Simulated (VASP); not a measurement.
Wanted: the native input for a VASP 6.6.1 run.

```yaml
Task: relaxation of cell and atoms
Functional: PBE
Potentials_or_basis: VASP PAW PBE potentials, release 64 (Zr_sv, C, N)
Cutoff: 600 eV
k_mesh: 9 × 9 × 12
Occupations: gaussian, width 0.1 eV
Spin: no spin polarisation
Dipole_correction: no
Further_INCAR_settings: ALGO = Normal; EDIFF = 1e-06; IBRION = 2; EDIFFG = -0.01; NSW = 100; ISIF = 3
```

The structure of Zr3C2N lies in POSCAR:

```
Zr3C2N
1.0
    5.9476256421      0.0000000000      0.0000000000
   -2.9738128210      5.1507948982      0.0000000000
    0.0000000000      0.0000000000      3.1081775752
Zr C N
3 2 1
Direct
    0.5000000000      0.0000000000      0.5000000000
    0.5000000000      0.5000000000      0.5000000000
    0.0000000000      0.5000000000      0.5000000000
    0.3333333333      0.6666666667      0.0000000000
    0.6666666667      0.3333333333      0.0000000000
    0.0000000000      0.0000000000      0.0000000000
```

The cell was generated, and may not be a known phase.

These files were run (other wordings do the same):

INCAR

```
PREC     = Accurate       # precision mode
ENCUT    = 600            # plane-wave cutoff, eV
EDIFF    = 1E-6           # SCF threshold, eV
ISMEAR   = 0              # smearing method
SIGMA    = 0.1            # smearing width, eV
LREAL    = False          # projectors in reciprocal space
LASPH    = True           # aspherical terms in the spheres
NELM     = 100            # most SCF steps
ALGO     = Normal         # electronic algorithm
ISIF     = 3              # what is computed and relaxed
LWAVE    = False          # write WAVECAR
LCHARG   = False          # write CHGCAR
GGA      = PE             # functional
IBRION   = 2              # ionic algorithm
NSW      = 100            # ionic steps
EDIFFG   = -0.01          # ionic threshold
```

KPOINTS

```
Automatic mesh
0
Gamma
  9 9 12
```

Potentials or basis: VASP PAW PBE potentials, release 64 (Zr_sv, C, N).

Launch:

```bash
$ cat potpaw_PBE.64/Zr_sv/POTCAR potpaw_PBE.64/C/POTCAR potpaw_PBE.64/N/POTCAR > POTCAR
$ mpirun -np 1 vasp_std > vasp.out
```

Results of the run:

* Relaxed volume: 15.90 Å³/atom
* Relaxed cell: a = 5.955 Å, b = 5.955 Å, c = 3.106 Å, α = 90.00°, β = 90.00°, γ = 120.00°
* Space group after relaxing (to 0.1 Å): P6/mmm (No. 191)
* Energy gained by relaxing: 0.1 meV/atom
* Ionic steps: 3
* Pressure after relaxing: 0.0 GPa
* Band gap on the k mesh: zero (an odd number of electrons rules out a gap without spin polarisation)

Caveat: an odd number of electrons without spin polarisation forces a metal; a magnetic or distorted state may lie lower.

It took 13 min on 1 thread of Intel(R) Xeon(R) 6975P-C (Granite Rapids), with other jobs on the host, peak memory 0.42 GiB.
